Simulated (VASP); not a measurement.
Here is a VASP 6.6.1 calculation.

File INCAR:

```
SYSTEM = SbPd3
ALGO = Normal ; EDIFF = 1E-6
ENCUT = 520 ; GGA = CA
ISIF = 2 ; ISMEAR = -1
LASPH = .True. ; LCHARG = .True.
LELF = .True. ; LREAL = .False.
LVHAR = .True. ; LWAVE = .False.
NBANDS = 26 ; NELM = 80
PREC = Accurate ; SIGMA = 0.1
```

File KPOINTS:

```
k-points
0
Gamma
  4 4 4
  0 0 0
```

POSCAR

```
SbPd3
1.0
   -0.0252000000      3.0739100000      3.3442500000
    3.1556400000     -0.0028600000      3.3219100000
    3.1509600000      3.0468900000      0.0018200000
Sb Pd
1 3
Direct
    0.4995600000      0.4978600000      0.5025400000
    0.7512089741      0.7466474393      0.7488133103
    0.2459100000      0.2551300000      0.2491000000
    0.9976200000      0.0051100000      0.9980000000
```

Potentials or basis: VASP PAW LDA potentials, release 64 (Sb, Pd).

Run with:

```console
$ cat potpaw_LDA.64/Sb/POTCAR potpaw_LDA.64/Pd/POTCAR > POTCAR
$ mpirun -np 1 vasp_std > vasp.out
```

Q: Predict the largest force.

A: 0.145 eV/Å.

Q: Estimate the band gap on the k mesh.

A: Zero (an odd number of electrons rules out a gap without spin polarisation).

Forces in eV/Å, atoms in the order of the input:
```
Sb  -0.012 -0.065  0.030
Pd   0.131 -0.048  0.041
Pd  -0.047  0.066  0.012
Pd  -0.072  0.047 -0.083
```

Caveat: the k points lie up to 0.43 Å⁻¹ apart, too coarse for converged energies and pressures of a metal; spin-orbit coupling is left out, which moves the levels of the heavy elements.

Time and hardware: the LDA single point behind this (4 atoms in its input) took 94 s of wall time on one MPI rank of AMD EPYC 7R43 (Zen 3). The host was shared with other jobs, which can slow a run.
